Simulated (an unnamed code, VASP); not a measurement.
## One calculation of SnO2, two programs

Contents of POSCAR:

```
SnO2
1.0
    4.7587776164      0.0000000000      0.0000000000
    0.0000000000      4.7593032797      0.0000000000
    0.0000000000      0.0000000000      3.2004452925
Sn O
2 4
Direct
    0.5000000000      0.5000000000      0.5000000000
    0.0000000000      0.0000000000      0.0000000000
    0.3045817833      0.3065756274      0.0000000000
    0.8045817833      0.1934243726      0.5000000000
    0.1954182167      0.8065756274      0.5000000000
    0.6954182167      0.6934243726      0.0000000000
```

The input INCAR.step1:

```
ALGO = Normal
EDIFF = 1E-4
ENCUT = 600
GGA = PE
ISMEAR = 0
KPAR = 2
LASPH = True
LCHARG = False
LREAL = False
LWAVE = True
NELM = 60
PREC = Accurate
SIGMA = 0.02
```

The input INCAR.step2:

```
ALGO = Normal
EDIFF = 1E-6
EDIFFG = -0.005
ENCUT = 600
IBRION = 2
ISIF = 3
ISMEAR = 0
ISTART = 1
KPAR = 2
LASPH = True
LCHARG = False
LMIXTAU = True
LREAL = False
LWAVE = False
METAGGA = R2SCAN
NELM = 60
NSW = 100
PREC = Accurate
SIGMA = 0.02
```

The input KPOINTS:

```
k-points
0
Gamma
  6 6 8
```

Input for the unnamed code:

```yaml
crystal:
  lattice:
    - [4.7587777142, 0.0, 0.0]
    - [0.0, 4.7593031583, 0.0]
    - [0.0, 0.0, 3.2004453161]
  atoms:
    - { symbol: Sn, position: [0.5, 0.5, 0.5] }
    - { symbol: Sn, position: [0.0, 0.0, 0.0] }
    - { symbol: O, position: [0.304581797, 0.306575612, 0.0] }
    - { symbol: O, position: [0.804581797, 0.193424388, 0.5] }
    - { symbol: O, position: [0.195418203, 0.806575612, 0.5] }
    - { symbol: O, position: [0.695418203, 0.693424388, 0.0] }
basis:
  ecutwfc: 500
kpoints:
  mp_grid: { grid: [6, 6, 8] }
hamiltonian:
  xc: r2scan
scf:
  occupations: { method: gaussian, width: 0.02 }
output:
  forces: true
  stress: true
  eigenvalues: true
  write_density: true
  write_potential: true
  elf: true
  volumetric_format: npy
relax:
  adjacent_minimum: "off"
  f_tol: 0.005
  max_steps: 80
  cell: { stress_tol: 0.05 }
```

Alike in both runs: task relaxation of cell and atoms; functional r2SCAN; k mesh 6 × 6 × 8; occupations gaussian, width 0.02 eV; no spin polarisation.

|  | VASP | unnamed code |
| --- | --- | --- |
| version | VASP 6.6.1 | unnamed code |
| potentials or method | VASP PAW PBE potentials, release 64 (Sn_d, O) | scalar-relativistic, plane waves, PAW |
| plane-wave cutoff (eV) | 600 | 500 |
| valence electrons in the cell | 52 | 52 |

|  | VASP | unnamed code | unnamed code less VASP |
| --- | --- | --- | --- |
| gap on the k mesh at the Fermi level, each at its own relaxed structure (eV) | 1.74 | 1.77 | +0.024 |
| relaxed volume (Å³/atom) | 12.13 | 12.09 | -0.048 |
| relaxed length of the cell vector where the two differ most in proportion (Å) | 3.207 | 3.201 | -0.0061 |

VASP's potentials were made for PBE, not for r2SCAN.

Time and hardware:

|  | unnamed code | VASP |
| --- | --- | --- |
| wall time | 140 s | not given |
| run on | 1 thread | 2 cores (one MPI rank each) |
| processor | Arm Neoverse V1 | Intel Xeon 6975P-C (Granite Rapids) |
| launch command | `dft run input.yaml --threads 1 --pin off --max-ram 2560MiB --backend cpu --events-out ev --progress --plain --runs-dir out` | `mpirun -np 2 vasp_std > vasp.out` |

Each time is that of a single run on a shared host, so it is rough. The unnamed code's time covers its whole relaxation, of 6 steps. The unnamed code was a development build.
